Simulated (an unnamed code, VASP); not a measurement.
## BaTe: VASP beside the unnamed code

```xyz
2
Lattice="4.2625 0.0000 0.0000 0.0000 4.2625 0.0000 0.0000 0.0000 4.2625" Properties=species:S:1:pos:R:3 pbc="T T T"
Ba    0.0000    0.0000    0.0000
Te    2.1240    2.1240    2.1240
```

Change from the starting cell: all Te atoms moved +0.013 Å, as atom 2 towards its neighbour atom 1 (Ba) at 3.691 Å.

Alike in both runs: task single point; functional PBEsol; k mesh 6 × 6 × 6; occupations gaussian, width 0.05 eV; no spin polarisation.

|  | VASP | unnamed code |
| --- | --- | --- |
| version | VASP 6.6.1 | unnamed code |
| potentials or method | VASP PAW PBE potentials, release 64 (Ba_sv, Te) | scalar-relativistic, plane waves, PAW |
| plane-wave cutoff (eV) | 520 | 420 |
| valence electrons in the cell | 16 | 26 |

|  | VASP | unnamed code | unnamed code less VASP |
| --- | --- | --- | --- |
| gap on the k mesh at the Fermi level (eV) | 0.71 | 0.81 | +0.101 |
| least direct gap on the mesh (eV) | 0.89 | 0.99 | +0.099 |
| pressure (GPa) | -1.7 | -2.2 | -0.48 |
| rms of the force components (eV/Å) | 0.005 | 0.005 | -0.0005 |

VASP's potentials were made for PBE, not for PBEsol. Atom by atom the forces differ by 0.000 eV/Å (rms over components). VASP's potentials hold 16 valence electrons a cell and the unnamed code's 26, so a difference there can come from the potentials and not from the codes.

Spin-orbit coupling is off throughout.
